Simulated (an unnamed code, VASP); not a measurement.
**One calculation of InSe, two programs**

```
In Se
1.0
     2.00000    1.15470    8.15034
    -2.00000    1.15470    8.15034
     0.00000   -2.30940    8.15034
In Se
2 2
Cartesian
  0.0000 0.0000 0.0000
  0.0000 0.0000 2.7434
  0.0000 0.0000 15.0496
  0.0000 0.0000 20.2943
```

Change from the starting cell: zz strain of -2 %.

Alike in both runs: task single point; functional PBE; k mesh 7 × 7 × 7; occupations fermi-dirac, width 0.01 eV; no spin polarisation.

|  | VASP | unnamed code |
| --- | --- | --- |
| version | VASP 6.6.1 | unnamed code |
| potentials or method | VASP PAW PBE potentials, release 64 (In_d, Se), cutoff 520 eV | all-electron LAPW, scalar-relativistic |

|  | VASP | unnamed code | unnamed code less VASP |
| --- | --- | --- | --- |
| gap on the k mesh at the Fermi level (eV) | 0.71 | 0.72 | +0.009 |
| pressure (GPa) | 4.1 | 4.1 | -0.04 |
| traceless stress, the component that is largest in VASP (GPa) | 0.43 | 0.44 | +0.005 |
| rms of the force components (eV/Å) | 0.141 | 0.133 | -0.0080 |

Atom by atom the forces differ by 0.009 eV/Å (rms over components). The unnamed code ran all-electron here, and VASP with PAW potentials.

Time and hardware:

|  | VASP | unnamed code |
| --- | --- | --- |
| wall time | not given | 159 s |
| run on | 1 core | 1 thread |
| processor | Intel Xeon 8259CL | Arm Neoverse V1 |
| launch command | `mpirun -np 1 vasp_std > vasp.out` | `dft run input.yaml --threads 1 --pin off --max-ram 4096MiB --backend cpu --events-out ev --progress --plain --runs-dir out` |

Each run was timed once on a shared host, so it is rough. A run may also have computed things that aren't shown. The unnamed code was a development build.
